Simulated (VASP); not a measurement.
# Rb: relaxation of cell and atoms with PBEsol

Crystal: Rb.

```xyz
1
Lattice="-2.4736 2.4736 2.4736 2.4736 -2.4736 2.4736 2.4736 2.4736 -2.4736" Properties=species:S:1:pos:R:3 pbc="T T T"
Rb    0.0000    0.0000    0.0000
```

```
Program                : VASP 6.6.1
Task                   : relaxation of cell and atoms
Functional             : PBEsol
Potentials or basis    : VASP PAW PBE potentials, release 64 (Rb_sv)
Cutoff                 : 600 eV
k mesh                 : 11 × 11 × 11
Occupations            : fermi-dirac, width 0.05 eV
Spin                   : no spin polarisation
Target pressure        : 2 GPa
Dipole correction      : no
Further INCAR settings : ALGO = Normal; EDIFF = 1e-06; IBRION = 2; EDIFFG = -0.005; NSW = 60; ISIF = 3
```

```yaml
Relaxed_volume: 60.48 Å³/atom
Relaxed_cell: a = 4.283 Å, b = 4.283 Å, c = 4.283 Å, α = 109.47°, β = 109.47°, γ = 109.47°
Space_group_after_relaxing_to_0.1_Å: Im-3m (No. 229)
Energy_change_on_relaxing_the_run_minimises_the_enthalpy: +0.7 meV/atom
Ionic_steps: 2
Pressure_after_relaxing: 2.0 GPa
Band_gap_on_the_k_mesh: zero (an odd number of electrons rules out a gap without spin polarisation)
```

Step by step:
| step | energy change (eV) | largest force (eV/Å) | pressure (GPa) | volume (Å³) |
| --- | --- | --- | --- | --- |
| 1 | 0.0000 | 0.0000 | 1.98 | 60.54 |
| 2 | 0.0007 | 0.0000 | 2.00 | 60.48 |

Final structure:
```
Rb
1.0
    -2.47278    2.47278    2.47278
     2.47278   -2.47278    2.47278
     2.47278    2.47278   -2.47278
Rb
1
Direct
  0.00000 0.00000 0.00000
```

Levels at points of the mesh, in eV from the Fermi level:
```csv
k point,band 3,band 4,band 5,band 6,band 7,band 8
"(0.00, 0.00, 0.00)",-12.71,-12.71,-2.57,3.98,3.98,3.98
```

Wall time 20 s on 1 thread of Intel(R) Xeon(R) 6975P-C (Granite Rapids), on a shared host, peak memory 0.21 GiB.

Caveat: the cell is relaxed towards a set pressure, so the run minimises the enthalpy, not the energy; the PAW data sets were made with another functional, which shifts forces and pressure a little.
